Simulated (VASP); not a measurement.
Input of a VASP 6.6.1 run:

Contents of POSCAR:

```
MoS2
1.0
    3.1838783405      0.0000000000      0.0000000000
   -1.5919391702      2.7573195254      0.0000000000
    0.0000000000      0.0000000000     30.5725179208
Mo S
1 2
Direct
    0.3333333333      0.6666666667      0.2943820337
    0.6666666667      0.3333333333      0.3451609968
    0.6666666667      0.3333333333      0.2436030705
```

File INCAR.step1:

```
ALGO = Normal ; DIPOL = 0.5 0.5 0.294
EDIFF = 1E-4 ; ENCUT = 520
GGA = PE ; IDIPOL = 3
ISMEAR = 0 ; LASPH = True
LCHARG = False ; LDIPOL = True
LREAL = False ; LWAVE = True
NBANDS = 20 ; NELM = 80
PREC = Accurate ; SIGMA = 0.01
```

Contents of INCAR.step2:

```
ALGO = Normal ; DIPOL = 0.5 0.5 0.294
EDIFF = 1E-6 ; ENCUT = 520
IDIPOL = 3 ; ISIF = 2
ISMEAR = 0 ; ISTART = 1
LASPH = True ; LCHARG = False
LDIPOL = True ; LMIXTAU = True
LREAL = False ; LWAVE = False
METAGGA = R2SCAN ; NBANDS = 20
NELM = 80 ; PREC = Accurate
SIGMA = 0.01
```

Contents of KPOINTS:

```
k-points
0
Gamma
  12 12 1
```

Potentials or basis: VASP PAW PBE potentials, release 64 (Mo_sv, S).

The run is started by

```console
$ cat potpaw_PBE.64/Mo_sv/POTCAR potpaw_PBE.64/S/POTCAR > POTCAR
$ cp INCAR.step1 INCAR
$ mpirun -np 1 vasp_std > vasp.out
$ cp INCAR.step2 INCAR
$ mpirun -np 1 vasp_std > vasp.out
```

**Question.** Estimate the band gap on the k mesh.

**Answer.** 1.69 eV, indirect (least direct gap 1.77 eV).

Time and hardware: the r2SCAN single point behind this (3 atoms in its input) took 9.8 min on one MPI rank of Intel Xeon Platinum 8488C (Sapphire Rapids). The host was shared, so the time is rough.
